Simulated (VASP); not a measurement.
TaTiAlWC4: single point with PBE

The system is TaTiAlWC4.

```
C Al Ti Ta W
1.0
    -4.35434    4.34267   -0.00665
    -4.35435   -0.00665    4.34110
     0.02765    4.36368    4.36210
C Al Ti Ta W
8 2 2 2 2
Direct
  0.75594 0.74996 0.74771
  0.24714 0.75149 0.74792
  0.75277 0.25258 0.74508
  0.75268 0.74566 0.25178
  0.24929 0.25869 0.74634
  0.24920 0.75181 0.25301
  0.75480 0.25289 0.25019
  0.24602 0.25441 0.25040
  0.00094 0.00222 0.49906
  0.50096 0.50220 0.49905
  0.50101 0.50217 0.99906
  0.00099 0.50217 0.49907
  0.50100 0.00220 0.99902
  0.50101 0.00217 0.49903
  0.00102 0.00215 0.99905
  0.00098 0.50220 0.99908
```

* Program: VASP 6.6.1
* Task: single point
* Functional: PBE
* Potentials or basis: VASP PAW PBE potentials, release 64 (C, Al, Ti_sv, Ta_pv, W_sv)
* Cutoff: 520 eV
* k mesh: 3 × 3 × 3
* Occupations: gaussian, width 0.1 eV
* Spin: no spin polarisation
* Dipole correction: no
* Further INCAR settings: LREAL = Auto; ALGO = Normal; EDIFF = 1e-06; NBANDS = 70; ISYM = 0

| Property | Result |
| --- | --- |
| Pressure | 0.4 GPa |
| Largest force | 0.039 eV/Å |
| Band gap on the k mesh | zero (bands 56 and 57 overlap by 0.87 eV) |

Forces on the atoms (eV/Å):
```
C   -0.010  0.007 -0.017
C    0.003 -0.006 -0.016
C   -0.014 -0.028 -0.017
C    0.023  0.017 -0.005
C   -0.019 -0.015  0.000
C    0.019  0.029  0.018
C    0.005  0.003  0.015
C    0.012 -0.004  0.014
Al   0.000  0.001  0.000
Al   0.000  0.001  0.002
Ti  -0.014 -0.002  0.001
Ti  -0.015 -0.002  0.001
Ta   0.003  0.000  0.000
Ta   0.003  0.000  0.000
W    0.002  0.000  0.003
W    0.002  0.000  0.001
```

Stress tensor (GPa, compression positive):
```
 0.47  0.00 -0.01
 0.00  0.44  0.01
-0.01  0.01  0.37
```

Levels at points of the mesh, in eV from the Fermi level:
```
           k point  band 54  band 55  band 56  band 57  band 58  band 59
(0.00, 0.00, 0.00)    -0.79    -0.24    -0.03     0.01     0.32     0.39
```

It took 8.7 min on 1 thread of Intel Xeon 8259CL (shared host), peak memory 0.39 GiB.

Caveat: the k points lie up to 0.42 Å⁻¹ apart, too coarse for converged energies and pressures of a metal; spin-orbit coupling is left out, which moves the levels of the heavy elements.
